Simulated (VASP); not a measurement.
Runs of VASP 6.6.1 on Ru. The structure is that of space group Fm-3m (No. 225), or close to it. The cells are those of the table. This isn't the form of Ru at room conditions, which is hcp.

```csv
task,cell,k mesh,gap on the mesh (eV),pressure (GPa)
single point,"a = 2.708 Å, angles 60.0°, 1 atom",8 × 8 × 8,none,-15.7
single point,"a = 2.661 Å, angles 60.0°, 1 atom",8 × 8 × 8,none,(a)
relaxation of cell and atoms,"relaxed from a = 2.661 Å, angles 60.0°, 1 atom",20 × 20 × 20,none,0.0
single point,"a = 2.665 Å, angles 60.0°, 1 atom",20 × 20 × 20,none,0.0
```

Alike in all rows: level PBEsol; potentials or basis VASP PAW PBE potentials, release 64 (Ru_pv); no spin polarisation; cutoff (eV) 500; smearing gaussian 0.1 eV.

Problem. Estimate the missing entries.

Solution. (a) 0.2.

Caveats: some runs use coarse meshes; the PAW data sets were made with another functional, which shifts forces and pressure a little; the cell stands under tension (at least some runs).

A k mesh can miss the band edges, and the runs leave out spin-orbit coupling on Ru.

A gap of «none» marks levels without a gap at the run's occupations.

Wall-clock times: PBEsol single point (3 runs), 4.2 to 24 s each; PBEsol cell relaxation, 48 s. They ran on one MPI rank of Intel Xeon Platinum 8259CL (Skylake/Cascade Lake). Launch command: `mpirun -np 1 vasp_std > vasp.out`. The times give a sense of scale, and aren't a controlled comparison. The hosts were shared with other jobs.
